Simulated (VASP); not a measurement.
# InGaAs in VASP: a series of runs, part 2 of 2

VASP 6.6.1. Earlier steps stand in the parts before.

### Step 3. Single point, PBE+D3(BJ), collinear spin

File INCAR:

```
SYSTEM = InGaAs
  PREC = Accurate
  ENCUT = 400
  EDIFF = 1E-6
  ISMEAR = 0
  SIGMA = 0.05
  LREAL = .FALSE.
  LASPH = .TRUE.
  NELM = 200
  ALGO = Normal
  ISIF = 2
  LWAVE = .FALSE.
  LCHARG = .FALSE.
  ISPIN = 2
  MAGMOM = 0 0 1
  LORBIT = 11
  LDIPOL = .TRUE.
  IDIPOL = 3
  DIPOL = 0.5 0.5 0.312
  GGA = PE
  IVDW = 12
  NBANDS = 26
  GGA_COMPAT = .FALSE.
  NELMDL = -8
```

File KPOINTS:

```
Automatic mesh
0
G
  6 6 1
  0 0 0
```

File POSCAR:

```
InGaAs
1.0
    4.3353547912      0.0000000000      0.0000000000
   -2.1676773956      3.7545273836      0.0000000000
    0.0000000000      0.0000000000     17.6695326066
In As Ga
1 1 1
Direct
    0.3333333333      0.6666666667      0.2642702957
    0.6666666667      0.3333333333      0.2263783706
    1.0000000000      0.0000000000      0.4448070462
```

Potentials or basis: VASP PAW PBE potentials, release 64 (In_d, As, Ga_d).

The run is started by

```bash
$ cat potpaw_PBE.64/In_d/POTCAR potpaw_PBE.64/As/POTCAR potpaw_PBE.64/Ga_d/POTCAR > POTCAR
$ mpirun -np 1 vasp_std > vasp.out
```

OUTCAR:

```text
SYSTEM = InGaAs
   PREC = Accurate
   ENCUT = 400
   EDIFF = 1E-6
   ISMEAR = 0
   LREAL = .FALSE.
   LASPH = .TRUE.
   NELM = 200
   ISIF = 2
   ISPIN = 2
   LORBIT = 11
   GGA = PE
   IVDW = 12
   NELMDL = -8
 IVDW          = 12

 ion  position               nearest neighbor table
   1  0.333  0.667  0.264-   2 2.59   2 2.59   2 2.59
   2  0.667  0.333  0.226-   1 2.59   1 2.59   1 2.59
   3  0.000  0.000  0.445-

  LATTYP: Found a hexagonal cell.
 ALAT       =     4.3353547912
 C/A-ratio  =     4.0756831811

  Lattice vectors:

 A1 = (   4.3353547912,   0.0000000000,   0.0000000000)
 A2 = (  -2.1676773956,   3.7545273836,   0.0000000000)
 A3 = (   0.0000000000,   0.0000000000,  17.6695326066)

Analysis of symmetry for initial positions (statically):
=====================================================================
 Subroutine PRICEL returns:
 Original cell was already a primitive cell.

 Routine SETGRP: Setting up the symmetry group for a
 hexagonal supercell.

 Subroutine GETGRP returns: Found  6 space group operations
 (whereof  6 operations were pure point group operations)
 out of a pool of 24 trial point group operations.

The static configuration has the point symmetry C_3v.

Analysis of symmetry for dynamics (positions and initial velocities):
=====================================================================
 Subroutine PRICEL returns:
 Original cell was already a primitive cell.

 Routine SETGRP: Setting up the symmetry group for a
 hexagonal supercell.

 Subroutine GETGRP returns: Found  6 space group operations
 (whereof  6 operations were pure point group operations)
 out of a pool of 24 trial point group operations.

The dynamic configuration has the point symmetry C_3v.

Analysis of structural, dynamic, and magnetic symmetry:
=====================================================================
 Subroutine PRICEL returns:
 Original cell was already a primitive cell.

 Routine SETGRP: Setting up the symmetry group for a
 hexagonal supercell.

 Subroutine GETGRP returns: Found  6 space group operations
 (whereof  6 operations were pure point group operations)
 out of a pool of 24 trial point group operations.

The overall configuration has the point symmetry C_3v.

 Subroutine INISYM returns: Found  6 space group operations
 (whereof  6 operations are pure point group operations),
 and found     1 'primitive' translations

----------------------------------------------------------------------------------------

                                     Primitive cell

  volume of cell :     287.6107

  direct lattice vectors                    reciprocal lattice vectors
     4.335354791  0.000000000  0.000000000     0.230661629  0.133172554  0.000000000
    -2.167677396  3.754527384  0.000000000     0.000000000  0.266345108  0.000000000
     0.000000000  0.000000000 17.669532607     0.000000000  0.000000000  0.056594593

  length of vectors
     4.335354791  4.335354791 17.669532607     0.266345108  0.266345108  0.056594593

  position of ions in fractional coordinates (direct lattice)
     0.333333333  0.666666667  0.264270296
     0.666666667  0.333333333  0.226378371
     0.000000000  0.000000000  0.444807046

  ion indices of the primitive-cell ions
   primitive index   ion index
                 1           1
[... 58 lines left out ...]
   EDIFFG = 0.1E-04   stopping-criterion for IOM
   NSW    =      0    number of steps for IOM
   IBRION =     -1    ionic relax: 0-MD 1-quasi-New 2-CG
   NFREE  =      0    steps in history (QN), initial steepest desc. (CG)
   ISIF   =      2    stress and relaxation
   ISYM   =      2    0-nonsym 1-usesym 2-fastsym
   POTIM  = 0.5000    time-step for ionic-motion
   TEBEG  =    0.0;   TEEND  =   0.0 temperature during run
   PSTRESS=    0.0 pullay stress
   NELECT =      31.0000    total number of electrons
   NUPDOWN=      -1.0000    fix difference up-down
   EMIN   =  10.00;   EMAX   =-10.00  energy-range for DOS
   EFERMI =   0.00;   METHOD = LEGACY
   ISMEAR =     0;   SIGMA  =   0.05  broadening in eV -4-tet -1-fermi 0-gaus
   EFERMI_NEDOS =   21; number of points for ismear=-14 and -15
   IALGO  =     38    algorithm
   IMIX   =      4    mixing-type and parameters
     AMIX     =   0.40;   BMIX     =  1.00
     AMIX_MAG =   1.60;   BMIX_MAG =  1.00
  volume/ion in A,a.u.               =      95.87       646.96
  Fermi-wavevector in a.u.,A,eV,Ry     =   0.779101  1.472287  8.258713  0.606998
  Thomas-Fermi vector in A             =   1.882135
   LORBIT       =     11    0 simple, 1 ext, 2 COOP (PROOUT), +10 PAW based schemes
   GGA     = PE    functional components
   LHFCALC =     F    Hartree Fock is set to
   AEXX    =    0.0000 exact exchange contribution
   IVDW    =    12    specifies the selected vdW correction
   LEPSILON=     F    determine dielectric tensor
   LRPA    =     F    only Hartree local field effects (RPA)
 spin polarized calculation
 Gauss-broadening in eV      SIGMA  =   0.05
  energy-cutoff  :      400.00
  volume of cell :      287.61
 maximum number of plane-waves:      5247
   NGX = 15   NGY = 15   NGZ = 57

 number of electron      31.0000012 magnetization      -0.0001211

 number of electron      31.0000012 magnetization       0.0007824

 dipolmoment           0.000000      0.000000     -0.155182 electrons x Angstroem

 Free energy of the ion-electron system (eV)
  ---------------------------------------------------
  ext. energy  EPLUGINS =         0.00000000
  ---------------------------------------------------
  free energy    TOTEN  =        -8.43867532 eV

  energy without entropy =       -8.43586698  energy(sigma->0) =       -8.43727115

 E-fermi :  -1.4397     XC(G=0):  -3.6511

 val. band max:       -1.6756190526   @ k =   0.3333   0.1667   0.0000
 cond. band min:      -1.4315663527   @ k =   0.0000   0.0000   0.0000
 fundamental gap:      0.2440526999
 Fermi energy:        -1.4396691253

 spin component 1

 k-point     1 :       0.0000    0.0000    0.0000
  band No.  band energies     occupation
      1     -17.2557      1.00000
      2     -17.2295      1.00000
      3     -17.2295      1.00000
      4     -17.1664      1.00000
      5     -17.1664      1.00000
      6     -16.2368      1.00000
[... 192 lines left out ...]
     25       4.9242      0.00000
     26       5.4910      0.00000
 Fermi energy:        -1.4396691253

 spin component 2

 k-point     1 :       0.0000    0.0000    0.0000
  band No.  band energies     occupation
      1     -17.2556      1.00000
      2     -17.2294      1.00000
      3     -17.2294      1.00000
      4     -17.1663      1.00000
      5     -17.1663      1.00000
      6     -16.2368      1.00000
[... 192 lines left out ...]
     25       4.9239      0.00000
     26       5.4923      0.00000

------------------------ aborting loop because EDIFF is reached ----------------------------------------

 vacuum level on the upper side and lower side of the slab       (xc-potential included)        -0.835         0.834

 Edisp (eV)   -0.58451

 E8    (eV) :    -0.2869

  FORCE on cell =-STRESS in cart. coord.  units (eV):
  Direction    XX          YY          ZZ          XY          YZ          ZX
  --------------------------------------------------------------------------------------
  -------------------------------------------------------------------------------------
  Total      -1.46426    -1.46426    -1.70915     0.00000     0.00000    -0.00000
  in kB      -8.15686    -8.15686    -9.52108     0.00000     0.00000    -0.00000
  external pressure =       -8.61 kB  Pullay stress =        0.00 kB

 VOLUME and BASIS-vectors are now :
 -----------------------------------------------------------------------------
  energy-cutoff  :      400.00
  volume of cell :      287.61
      direct lattice vectors                 reciprocal lattice vectors
     4.335354791  0.000000000  0.000000000     0.230661629  0.133172554  0.000000000
    -2.167677396  3.754527384  0.000000000     0.000000000  0.266345108  0.000000000
     0.000000000  0.000000000 17.669532607     0.000000000  0.000000000  0.056594593

 POSITION                                       TOTAL-FORCE (eV/Angst)
 -----------------------------------------------------------------------------------
     -0.00000      2.50302      4.66953         0.000000     -0.000000      0.552319
      2.16768      1.25151      4.00000        -0.000000      0.000000     -0.032964
      0.00000      0.00000      7.85953        -0.000000      0.000000     -0.519355
 -----------------------------------------------------------------------------------
    total drift:                               -0.000001      0.000001     -0.001707

  FREE ENERGIE OF THE ION-ELECTRON SYSTEM (eV)
  ---------------------------------------------------
  free  energy   TOTEN  =        -9.0231851688 eV

  energy  without entropy=       -9.0203768268  energy(sigma->0) =       -9.02178100

 vacuum level on the upper side and lower side of the slab         1.469         3.198

 total charge

# of ion       s       p       d       tot
------------------------------------------
    1        0.885   0.656   9.871  11.412
    2        1.249   1.488   0.018   2.756
    3        1.188   0.229   9.917  11.334
--------------------------------------------------
tot          3.322   2.373  19.806  25.501

 magnetization (x)

# of ion       s       p       d       tot
------------------------------------------
    1       -0.000  -0.000   0.000  -0.000
    2        0.000   0.000   0.000   0.000
    3        0.000   0.000  -0.000   0.000
--------------------------------------------------
tot          0.000   0.000   0.000   0.000
```

It took 5.3 min on 1 thread of Intel Xeon 8259CL, shared host; peak memory 0.41 GiB.

What came out:

| Quantity | Value |
| --- | --- |
| Free energy | -9.0232 eV |
| Largest force | 0.552 eV/Å |
| Net moment | 0.00 μB per cell |
| Valence electrons inside the program's atomic spheres | In 11.41; As 2.76; Ga 11.33 |
| Dispersion energy per atom | -0.195 eV |

Forces on the atoms (eV/Å):
```
In   0.000  0.000  0.552
As   0.000  0.000 -0.033
Ga   0.000  0.000 -0.519
```

Levels at points of the mesh, in eV from the Fermi level:
Spin up:
```csv
k point,band 11,band 12,band 13,band 14,band 15,band 16,band 17,band 18,band 19,band 20
"(0.00, 0.00, 0.00)",-11.22,-6.24,-3.10,-0.81,-0.81,0.01,0.43,2.88,3.13,3.13
"(0.50, 0.00, 0.00)",-10.15,-5.90,-5.19,-2.06,-1.63,-0.44,0.72,1.18,2.24,2.67
```
Spin down:
```tsv
k point	band 13	band 14	band 15	band 16	band 17	band 18
(0.00, 0.00, 0.00)	-3.10	-0.81	-0.81	0.01	0.43	2.88
(0.50, 0.00, 0.00)	-5.19	-2.06	-1.63	-0.44	0.72	1.18
```

Caveat: spin-orbit coupling is left out, which moves the levels of the heavy elements.

### Step 4. Single point, PBE+D3(BJ), collinear spin

File INCAR:

```
SYSTEM = InGaAs
ALGO = Normal ; DIPOL = 0.5 0.5 0.293
EDIFF = 1E-6 ; ENCUT = 400
GGA = PE ; GGA_COMPAT = .FALSE.
IDIPOL = 3 ; ISIF = 2
ISMEAR = 0 ; ISPIN = 2
IVDW = 12 ; LASPH = .TRUE.
LCHARG = .TRUE. ; LDIPOL = .TRUE.
LELF = .TRUE. ; LORBIT = 11
LREAL = .FALSE. ; LVACPOTAV = .TRUE.
LVHAR = .TRUE. ; LWAVE = .FALSE.
MAGMOM = 0 0 1 ; NBANDS = 26
NELM = 200 ; NELMDL = -8
PREC = Accurate ; SIGMA = 0.05
```

File KPOINTS:

```
k-points
0
G
  6 6 1
  0 0 0
```

POSCAR, as its differences from that of step 3:

```diff
@@ -10,2 +10,2 @@
     0.6666666667      0.3333333333      0.2263783706
-    1.0000000000      0.0000000000      0.4448070462
+    0.6666666667      0.3333333333      0.3882124536
```

The run is started by

```bash
$ cat potpaw_PBE.64/In_d/POTCAR potpaw_PBE.64/As/POTCAR potpaw_PBE.64/Ga_d/POTCAR > POTCAR
$ mpirun -np 1 vasp_std > vasp.out
```

Wall time 3.8 min (1 thread of Intel Xeon 8259CL, shared host); peak memory 0.4 GiB.

Results (log left out):

```yaml
Free_energy: -9.7178 eV
Largest_force: 0.727 eV/Å
Net_moment: 0.00 μB per cell
Valence_electrons_inside_the_program's_atomic_spheres: In 11.44; As 2.77; Ga 11.41
Dispersion_energy_per_atom: -0.179 eV
```

Forces in eV/Å, atoms in the order of the input:
```
In   0.000  0.000  0.529
As   0.000  0.000 -0.727
Ga   0.000  0.000  0.198
```

Levels at points of the mesh, in eV from the Fermi level:
Spin up:
```tsv
k point	band 12	band 13	band 14	band 15	band 16	band 17	band 18	band 19	band 20	band 21
(0.00, 0.00, 0.00)	-5.80	-1.96	-0.83	-0.83	-0.19	2.50	3.82	3.82	4.22	4.22
(0.50, 0.00, 0.00)	-5.84	-4.61	-2.11	-0.92	-0.52	1.30	2.94	3.47	3.83	5.67
```
Spin down:
| k point | band 12 | band 13 | band 14 | band 15 | band 16 | band 17 | band 18 | band 19 | band 20 | band 21 |
| --- | --- | --- | --- | --- | --- | --- | --- | --- | --- | --- |
| (0.00, 0.00, 0.00) | -5.80 | -1.96 | -0.83 | -0.83 | -0.19 | 2.50 | 3.82 | 3.82 | 4.22 | 4.22 |
| (0.50, 0.00, 0.00) | -5.84 | -4.61 | -2.11 | -0.92 | -0.52 | 1.30 | 2.94 | 3.47 | 3.83 | 5.67 |

Caveat: spin-orbit coupling is left out, which moves the levels of the heavy elements.

### Step 5. Single point, PBE+D3(BJ), collinear spin

File INCAR:

```
SYSTEM = InGaAs
PREC = Accurate
ENCUT = 400
EDIFF = 1E-6
ISMEAR = 0
SIGMA = 0.05
LREAL = .FALSE.
LASPH = .TRUE.
NELM = 200
ALGO = Normal
ISIF = 2
LWAVE = .FALSE.
LCHARG = .TRUE.
ISPIN = 2
MAGMOM = 0 0 1
LORBIT = 11
LDIPOL = .TRUE.
IDIPOL = 3
DIPOL = 0.5 0.5 0.312
GGA = PE
IVDW = 12
LELF = .TRUE.
LVHAR = .TRUE.
LVACPOTAV = .TRUE.
NBANDS = 26
GGA_COMPAT = .FALSE.
NELMDL = -8
```

File KPOINTS:

```
Automatic mesh
0
G
  6 6 1
  0 0 0
```

POSCAR, as its differences from that of step 4:

```diff
@@ -10,2 +10,2 @@
     0.6666666667      0.3333333333      0.2263783706
-    0.6666666667      0.3333333333      0.3882124536
+    0.6666666667      0.3333333333      0.4448070462
```

The run is started by

```bash
$ cat potpaw_PBE.64/In_d/POTCAR potpaw_PBE.64/As/POTCAR potpaw_PBE.64/Ga_d/POTCAR > POTCAR
$ mpirun -np 1 vasp_std > vasp.out
```

Run time: 4.6 min. Hardware: 1 thread of Intel Xeon 8259CL, shared host; peak memory 0.4 GiB.

Results (log left out):

* Free energy: -9.2306 eV
* Largest force: 0.734 eV/Å
* Net moment: 0.00 μB per cell
* Valence electrons inside the program's atomic spheres: In 11.41; As 2.75; Ga 11.34
* Dispersion energy per atom: -0.193 eV

Forces on the atoms (eV/Å):
```
In   0.000  0.000  0.610
As   0.000  0.000  0.124
Ga   0.000  0.000 -0.734
```

Levels at points of the mesh, in eV from the Fermi level:
Spin up:
| k point | band 12 | band 13 | band 14 | band 15 | band 16 | band 17 | band 18 | band 19 |
| --- | --- | --- | --- | --- | --- | --- | --- | --- |
| (0.00, 0.00, 0.00) | -6.08 | -3.06 | -0.82 | -0.82 | 0.01 | 0.57 | 3.04 | 3.35 |
| (0.50, 0.00, 0.00) | -5.81 | -5.11 | -2.06 | -1.44 | -0.72 | 1.11 | 1.74 | 2.10 |
Spin down:
| k point | band 11 | band 12 | band 13 | band 14 | band 15 | band 16 | band 17 | band 18 | band 19 | band 20 |
| --- | --- | --- | --- | --- | --- | --- | --- | --- | --- | --- |
| (0.00, 0.00, 0.00) | -11.23 | -6.08 | -3.06 | -0.82 | -0.82 | 0.01 | 0.57 | 3.05 | 3.35 | 3.35 |
| (0.50, 0.00, 0.00) | -10.17 | -5.81 | -5.11 | -2.06 | -1.44 | -0.72 | 1.11 | 1.74 | 2.10 | 2.38 |

Caveat: spin-orbit coupling is left out, which moves the levels of the heavy elements.

### Step 6. Overview

```tsv
cell	gap on the mesh (eV)	moment (μB)	largest force (eV/Å)
as given, atomic positions A	none	0.00	0.68
as given, atomic positions B	none	0.00	0.55
as given, atomic positions C	none	0.00	0.73
as given, atomic positions D	none	0.00	0.73
```

Alike in all rows: task single point; level PBE+D3(BJ); potentials or basis VASP PAW PBE potentials, release 64 (In_d, As, Ga_d); spin collinear; k mesh 6 × 6 × 1; cutoff (eV) 400; smearing gaussian 0.05 eV.

Caveats: spin-orbit coupling is left out, which moves the levels of the heavy elements.

Total energies depend on the potentials used, so only differences within one code and one set of settings carry meaning.
